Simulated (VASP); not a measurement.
# RbPt3 (I4/mmm) in VASP: single point with PBE

Aim: the single point of RbPt3 with PBE.

Program: VASP 6.6.1. These are calculated values, not measurements. Logs are shortened: lines on timing, memory, paths and dates and some standing lists are left out, and cuts for length are marked.

## 1. The cell of the first run

It takes space group I4/mmm (No. 139, tetragonal). Conventional cell: a = 4.345 Å, b = 4.345 Å, c = 8.203 Å, α = 90.00°, β = 90.00°, γ = 90.00°. Within 3.9 Å of Rb (site symmetry 4/mmm) lie 12 Pt at 2.99 to 3.07 Å. Pt (site symmetry 4/mmm) has 8 Pt at 2.99 Å and 4 Rb at 3.07 Å within 3.9 Å. Pt (site symmetry -4m2) has 4 Rb at 2.99 Å and 8 Pt at 2.99 to 3.07 Å within 3.9 Å.

## 2. Single point, PBE

Input file INCAR:

```
SYSTEM = RbPt3
  PREC = Accurate
  ENCUT = 520
  EDIFF = 1E-7
  ISMEAR = 0
  SIGMA = 0.1
  LREAL = .False.
  LASPH = .True.
  NELM = 100
  ALGO = Fast
  ISIF = 2
  LWAVE = .False.
  LCHARG = .True.
  GGA = PE
  LELF = .True.
  LVHAR = .True.
  NBANDS = 28
```

Input file KPOINTS:

```
regular mesh
0
Gamma
  16 16 16
  0 0 0
```

Input file POSCAR:

```
RbPt3
1.0
   -2.1722524932      2.1722524932      4.1016455133
    2.1722524932     -2.1722524932      4.1016455133
    2.1722524932      2.1722524932     -4.1016455133
Rb Pt
1 3
Direct
    0.0000000000      0.0000000000      0.0000000000
    0.5000000000      0.5000000000      0.0000000000
    0.2500000000      0.7500000000      0.5000000000
    0.7500000000      0.2500000000      0.5000000000
```

Potentials or basis: VASP PAW PBE potentials, release 64 (Rb_sv, Pt).

Launch:

```console
$ cat potpaw_PBE.64/Rb_sv/POTCAR potpaw_PBE.64/Pt/POTCAR > POTCAR
$ mpirun -np 1 vasp_std > vasp.out
```

OUTCAR:

```text
SYSTEM = RbPt3
   PREC = Accurate
   ENCUT = 520
   EDIFF = 1E-7
   ISMEAR = 0
   LREAL = .False.
   LASPH = .True.
   NELM = 100
   ISIF = 2
   GGA = PE

 ion  position               nearest neighbor table
   1  0.000  0.000  0.000-   4 2.99   3 2.99   4 2.99   3 2.99   3 2.99   4 2.99   3 2.99   4 2.99
                             2 3.07   2 3.07   2 3.07   2 3.07   2 4.10   2 4.10
   2  0.500  0.500  0.000-   3 2.99   4 2.99   3 2.99   4 2.99   3 2.99   4 2.99   3 2.99   4 2.99
                             1 3.07   1 3.07   1 3.07   1 3.07   1 4.10   1 4.10
   3  0.250  0.750  0.500-   1 2.99   2 2.99   1 2.99   2 2.99   1 2.99   2 2.99   1 2.99   2 2.99
                             4 3.07   4 3.07   4 3.07   4 3.07
   4  0.750  0.250  0.500-   2 2.99   1 2.99   2 2.99   1 2.99   1 2.99   2 2.99   1 2.99   2 2.99
                             3 3.07   3 3.07   3 3.07   3 3.07

  LATTYP: Found a body centered tetragonal cell.
 ALAT       =     4.3445049864
 C/A-ratio  =     1.8881992430

  Lattice vectors:

 A1 = (  -2.1722524932,   2.1722524932,   4.1016455133)
 A2 = (   2.1722524932,  -2.1722524932,   4.1016455133)
 A3 = (   2.1722524932,   2.1722524932,  -4.1016455133)

Analysis of symmetry for initial positions (statically):
=====================================================================
 Subroutine PRICEL returns:
 Original cell was already a primitive cell.

 Routine SETGRP: Setting up the symmetry group for a
 body centered tetragonal supercell.

 Subroutine GETGRP returns: Found 16 space group operations
 (whereof 16 operations were pure point group operations)
 out of a pool of 16 trial point group operations.

The static configuration has the point symmetry D_4h.

Analysis of symmetry for dynamics (positions and initial velocities):
=====================================================================
 Subroutine PRICEL returns:
 Original cell was already a primitive cell.

 Routine SETGRP: Setting up the symmetry group for a
 body centered tetragonal supercell.

 Subroutine GETGRP returns: Found 16 space group operations
 (whereof 16 operations were pure point group operations)
 out of a pool of 16 trial point group operations.

The dynamic configuration has the point symmetry D_4h.

 Subroutine INISYM returns: Found 16 space group operations
 (whereof 16 operations are pure point group operations),
 and found     1 'primitive' translations

----------------------------------------------------------------------------------------

                                     Primitive cell

  volume of cell :      77.4174

  direct lattice vectors                    reciprocal lattice vectors
    -2.172252493  2.172252493  4.101645513     0.000000000  0.230175821  0.121902295
     2.172252493 -2.172252493  4.101645513     0.230175821  0.000000000  0.121902295
     2.172252493  2.172252493 -4.101645513     0.230175821  0.230175821  0.000000000

  length of vectors
     5.124534877  5.124534877  5.124534877     0.260463199  0.260463199  0.325517767

  position of ions in fractional coordinates (direct lattice)
     0.000000000  0.000000000  0.000000000
     0.500000000  0.500000000  0.000000000
     0.250000000  0.750000000  0.500000000
     0.750000000  0.250000000  0.500000000

  ion indices of the primitive-cell ions
   primitive index   ion index
                 1           1
                 2           2
                 3           3
                 4           4

----------------------------------------------------------------------------------------

 KPOINTS: regular mesh

Automatic generation of k-mesh.
 Grid dimensions read from file:
 generate k-points for:   16   16   16

 Generating k-lattice:

  Cartesian coordinates                     Fractional coordinates (reciprocal lattice)
     0.000000000  0.014385989  0.007618893     0.062500000 -0.000000000  0.000000000
     0.014385989  0.000000000  0.007618893    -0.000000000  0.062500000  0.000000000
     0.014385989  0.014385989  0.000000000     0.000000000  0.000000000  0.062500000

  Length of vectors
     0.016278950  0.016278950  0.020344860

  Shift w.r.t. Gamma in fractional coordinates (k-lattice)
     0.000000000  0.000000000  0.000000000

 Subroutine IBZKPT returns following result:
 ===========================================

 Found    349 irreducible k-points:

 Following reciprocal coordinates:
            Coordinates               Weight
  0.000000  0.000000  0.000000      1.000000
  0.062500  0.000000  0.000000      8.000000
  0.125000  0.000000  0.000000      8.000000
  0.187500  0.000000 -0.000000      8.000000
  0.250000  0.000000  0.000000      8.000000
  0.312500 -0.000000  0.000000      8.000000
[... 16 lines left out ...]
 -0.125000  0.062500  0.000000     16.000000
 -0.062500  0.062500  0.000000      4.000000
 [... further k-points ...]
   k-points           NKPTS =    349   k-points in BZ     NKDIM =    349   number of bands    NBANDS=     28
   number of dos      NEDOS =    301   number of ions     NIONS =      4
   total plane-waves  NPLWV =  64000
   dimension x,y,z NGX =    40 NGY =   40 NGZ =   40
   dimension x,y,z NGXF=    80 NGYF=   80 NGZF=   80
   ions per type =               1   3
   NGX,Y,Z   is equivalent  to a cutoff of  12.98, 12.98, 12.98 a.u.
   NGXF,Y,Z  is equivalent  to a cutoff of  25.95, 25.95, 25.95 a.u.
 SYSTEM =  RbPt3
   PREC   = accura    normal or accurate (medium, high low for compatibility)
   ISTART =      0    job   : 0-new  1-cont  2-samecut
   ICHARG =      2    charge: 1-file 2-atom 10-const
   ISPIN  =      1    spin polarized calculation?
   LNONCOLLINEAR =      F non collinear calculations
   LSORBIT =      F    spin-orbit coupling
   LASPH  =      T    aspherical Exc in radial PAW
   ENCUT  =  520.0 eV  38.22 Ry    6.18 a.u.   9.53  9.53  9.53*2*pi/ulx,y,z
   NELM   =    100;   NELMIN=  2; NELMDL= -5     # of ELM steps
   EDIFF  = 0.1E-06   stopping-criterion for ELM
   LREAL  =      F    real-space projection
   EDIFFG = 0.1E-05   stopping-criterion for IOM
   NSW    =      0    number of steps for IOM
   IBRION =     -1    ionic relax: 0-MD 1-quasi-New 2-CG
   NFREE  =      0    steps in history (QN), initial steepest desc. (CG)
   ISIF   =      2    stress and relaxation
   ISYM   =      2    0-nonsym 1-usesym 2-fastsym
   POTIM  = 0.5000    time-step for ionic-motion
   TEBEG  =    0.0;   TEEND  =   0.0 temperature during run
   PSTRESS=    0.0 pullay stress
   NELECT =      39.0000    total number of electrons
   NUPDOWN=      -1.0000    fix difference up-down
   EMIN   =  10.00;   EMAX   =-10.00  energy-range for DOS
   EFERMI =   0.00;   METHOD = LEGACY
   ISMEAR =     0;   SIGMA  =   0.10  broadening in eV -4-tet -1-fermi 0-gaus
   EFERMI_NEDOS =   21; number of points for ismear=-14 and -15
   IALGO  =     68    algorithm
   IMIX   =      4    mixing-type and parameters
     AMIX     =   0.40;   BMIX     =  1.00
     AMIX_MAG =   1.60;   BMIX_MAG =  1.00
  volume/ion in A,a.u.               =      19.35       130.61
  Fermi-wavevector in a.u.,A,eV,Ry     =   1.302617  2.461589 23.086521  1.696811
  Thomas-Fermi vector in A             =   2.433673
   LORBIT       =      0    0 simple, 1 ext, 2 COOP (PROOUT), +10 PAW based schemes
   GGA     = PE    functional components
   LHFCALC =     F    Hartree Fock is set to
   AEXX    =    0.0000 exact exchange contribution
   IVDW    =     0    specifies the selected vdW correction
   LEPSILON=     F    determine dielectric tensor
   LRPA    =     F    only Hartree local field effects (RPA)
 non-spin polarized calculation
 RMM-DIIS sequential band-by-band and
 Gauss-broadening in eV      SIGMA  =   0.10
  energy-cutoff  :      520.00
  volume of cell :       77.42
 maximum number of plane-waves:      2111
 NGX is ok and might be reduce to    40

 number of electron      39.0000003 magnetization

 Free energy of the ion-electron system (eV)
  ---------------------------------------------------
  ext. energy  EPLUGINS =         0.00000000
  ---------------------------------------------------
  free energy    TOTEN  =       -16.10255404 eV

  energy without entropy =      -16.06883044  energy(sigma->0) =      -16.08569224

 E-fermi :   6.1942     XC(G=0): -11.7182

 val. band max:        6.1938944719   @ k =  -0.0625   0.1875   0.0625
 cond. band min:       6.1964763455   @ k =  -0.1875  -0.4375   0.1250
 fundamental gap:      0.0025818736
 Fermi energy:         6.1941813253

 k-point     1 :       0.0000    0.0000    0.0000
  band No.  band energies     occupation
      1     -19.3410      2.00000
      2      -3.9597      2.00000
      3      -3.8191      2.00000
      4      -3.8191      2.00000
      5      -0.0927      2.00000
      6       2.2680      2.00000
[... 20 lines left out ...]
     27      14.8500      0.00000
     28      14.8500      0.00000

 k-point     2 :       0.0625    0.0000    0.0000
  band No.  band energies     occupation
      1     -19.3398      2.00000
      2      -3.9664      2.00000
      3      -3.8459      2.00000
      4      -3.8208      2.00000
      5      -0.0116      2.00000
      6       2.3081      2.00000
[... 20 lines left out ...]
     27      14.6546      0.00000
     28      14.8324      0.00000

 k-point     3 :       0.1250    0.0000    0.0000
  band No.  band energies     occupation
      1     -19.3363      2.00000
      2      -3.9929      2.00000
      3      -3.9092      2.00000
      4      -3.8256      2.00000
      5       0.2173      2.00000
      6       2.4253      2.00000
[... 20 lines left out ...]
     27      14.2525      0.00000
     28      14.8524      0.00000

 k-point     4 :       0.1875    0.0000   -0.0000
  band No.  band energies     occupation
      1     -19.3312      2.00000
      2      -4.0651      2.00000
      3      -3.9590      2.00000
      4      -3.8326      2.00000
      5       0.5587      2.00000
      6       2.6099      2.00000
[... 20 lines left out ...]
     27      13.8787      0.00000
     28      15.0026      0.00000

 k-point     5 :       0.2500    0.0000    0.0000
  band No.  band energies     occupation
      1     -19.3251      2.00000
      2      -4.1661      2.00000
      3      -3.9867      2.00000
      4      -3.8406      2.00000
      5       0.9693      2.00000
      6       2.7813      2.00000
[... 20 lines left out ...]
     27      14.1269      0.00000
     28      15.1085      0.00000

 k-point     6 :       0.3125   -0.0000    0.0000
  band No.  band energies     occupation
      1     -19.3190      2.00000
      2      -4.2610      2.00000
      3      -4.0080      2.00000
      4      -3.8484      2.00000
      5       1.4058      2.00000
      6       2.8670      2.00000
[... 463 lines left out ...]
      5       0.9184      2.00000
      6       2.7220      2.00000
[... 20 lines left out ...]
     27      14.5540      0.00000
     28      15.2973      0.00000

 k-point    22 :      -0.1875    0.0625    0.0000
  band No.  band energies     occupation
      1     -19.3311      2.00000
      2      -4.0563      2.00000
      3      -3.9644      2.00000
      4      -3.8413      2.00000
      5       0.5296      2.00000
      6       2.5407      2.00000
[... 20 lines left out ...]
     27      14.1055      0.00000
     28      15.2828      0.00000

 k-point    23 :      -0.1250    0.0625    0.0000
  band No.  band energies     occupation
      1     -19.3359      2.00000
      2      -3.9744      2.00000
      3      -3.9352      2.00000
      4      -3.8325      2.00000
      5       0.2197      2.00000
      6       2.4045      2.00000
[... 20 lines left out ...]
     27      13.6902      0.00000
     28      15.3007      0.00000

 k-point    24 :      -0.0625    0.0625    0.0000
  band No.  band energies     occupation
      1     -19.3390      2.00000
      2      -3.9605      2.00000
      3      -3.8725      2.00000
      4      -3.8253      2.00000
      5       0.0294      2.00000
      6       2.3260      2.00000
[... 20 lines left out ...]
     27      14.1347      0.00000
     28      15.1654      0.00000

 [... further k-points ...]

------------------------ aborting loop because EDIFF is reached ----------------------------------------

  FORCE on cell =-STRESS in cart. coord.  units (eV):
  Direction    XX          YY          ZZ          XY          YZ          ZX
  --------------------------------------------------------------------------------------
  -------------------------------------------------------------------------------------
  Total        0.1086522      0.1086522      0.1102200      0.0000000      0.0000000      0.0000000
  in kB        2.2485915      2.2485915      2.2810370      0.0000000      0.0000000      0.0000000
  external PRESSURE =       2.2594066 kB  Pullay stress =       0.0000000 kB

 VOLUME and BASIS-vectors are now :
 -----------------------------------------------------------------------------
  energy-cutoff  :      520.00
  volume of cell :       77.42
      direct lattice vectors                 reciprocal lattice vectors
    -2.172252493  2.172252493  4.101645513     0.000000000  0.230175821  0.121902295
     2.172252493 -2.172252493  4.101645513     0.230175821  0.000000000  0.121902295
     2.172252493  2.172252493 -4.101645513     0.230175821  0.230175821  0.000000000

 POSITION                                       TOTAL-FORCE (eV/Angst)
 -----------------------------------------------------------------------------------
      0.00000      0.00000      0.00000        -0.000000      0.000000      0.000000
      0.00000      0.00000      4.10165        -0.000000      0.000000      0.000000
      2.17225      0.00000      2.05082         0.000000     -0.000000     -0.000000
      0.00000      2.17225      2.05082        -0.000000      0.000000      0.000000
 -----------------------------------------------------------------------------------
    total drift:                               -0.000000     -0.000000      0.000000

  FREE ENERGIE OF THE ION-ELECTRON SYSTEM (eV)
  ---------------------------------------------------
  free  energy   TOTEN  =       -16.1025540392 eV

  energy  without entropy=      -16.0688304404  energy(sigma->0) =      -16.08569224
```

Wall time 23 min (1 thread of Intel Xeon 8481C, shared host); peak memory 0.74 GiB.

What came out:

- Free energy: -16.1026 eV
- Pressure: 0.2 GPa
- Band gap on the k mesh: zero (an odd number of electrons rules out a gap without spin polarisation)

Caveat: spin-orbit coupling is left out, which moves the levels of the heavy elements.
